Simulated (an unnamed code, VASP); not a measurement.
# MgS: VASP beside the unnamed code

Contents of INCAR:

```
  PREC = Accurate
  ENCUT = 520
  EDIFF = 1E-6
  ISMEAR = -1
  SIGMA = 0.02
  LREAL = False
  LASPH = True
  NELM = 80
  ALGO = Normal
  ISIF = 2
  LWAVE = False
  LCHARG = False
  GGA = PE
  NBANDS = 16
```

KPOINTS

```
regular mesh
0
Gamma
  12 12 4
```

The input POSCAR:

```
MgS
1.0
    3.9936154296      0.0000000000      0.0000000000
   -1.9968077148      3.4585724150      0.0000000000
    0.0000000000      0.0000000000      6.5070653259
Mg S
2 2
Direct
    0.6666666667      0.3333333333      0.4988984925
    0.3333333333      0.6666666667      0.9988984925
    0.3333333333      0.6666666667      0.3761005075
    0.6666666667      0.3333333333      0.8761005075
```

Input for the unnamed code:

```yaml
crystal:
  lattice:
    - [3.9936154296, 0.0, 0.0]
    - [-1.9968077148, 3.458572415, 0.0]
    - [0.0, 0.0, 6.5070653259]
  atoms:
    - { symbol: Mg, position: [0.6666666667, 0.3333333333, 0.4988984925] }
    - { symbol: Mg, position: [0.3333333333, 0.6666666667, 0.9988984925] }
    - { symbol: S, position: [0.3333333333, 0.6666666667, 0.3761005075] }
    - { symbol: S, position: [0.6666666667, 0.3333333333, 0.8761005075] }
kpoints:
  mp_grid: { grid: [12, 12, 4] }
  band_path:
    path:
      - [0.0, 0.0, 0.0]
      - [0.5, 0.0, 0.0]
      - [0.3333333333, 0.3333333333, 0.0]
      - [0.0, 0.0, 0.5]
      - [0.5, 0.0, 0.5]
      - [0.3333333333, 0.3333333333, 0.5]
    npoints: 1
hamiltonian:
  xc: pbe
scf:
  occupations: { method: fermi_dirac, width: 0.02 }
  n_extra_bands: 5
output:
  forces: true
  stress: true
  eigenvalues: true
  write_density: true
  write_potential: true
  elf: true
  volumetric_format: npy
```

Change from the starting cell: epitaxial_xy strain -0.9%.

Alike in both runs: task single point; functional PBE; k mesh 12 × 12 × 4; occupations fermi-dirac, width 0.02 eV; no spin polarisation.

|  | VASP | unnamed code |
| --- | --- | --- |
| version | VASP 6.6.1 | unnamed code |
| potentials or method | VASP PAW PBE potentials, release 64 (Mg, S) | plane waves, PAW |
| plane-wave cutoff (eV) | 520 | 420 |
| valence electrons in the cell | 16 | 32 |

```tsv
	VASP	unnamed code	unnamed code less VASP
gap on the k mesh at the Fermi level (eV)	3.57	3.58	+0.008
pressure (GPa)	1.5	1.7	+0.15
traceless stress, the component that is largest in VASP (GPa)	-0.59	-0.59	-0.003
```

With one functional, cell and mesh, what is left measures potentials, basis and numerics. VASP's potentials hold 16 valence electrons a cell and the unnamed code's 32, so a difference there can come from the potentials and not from the codes.

Run times:

- unnamed code: 1.7 s of wall time on 4 threads of an Intel Xeon 6975P-C (Granite Rapids), started by `dft run input.yaml --threads 4 --pin off --max-ram 4608MiB --backend cpu --events-out ev --progress --plain --runs-dir out`.

Each time is that of a single run on a host shared with other jobs, which can slow it. A time includes anything else that the run computed. The unnamed code was a development build.
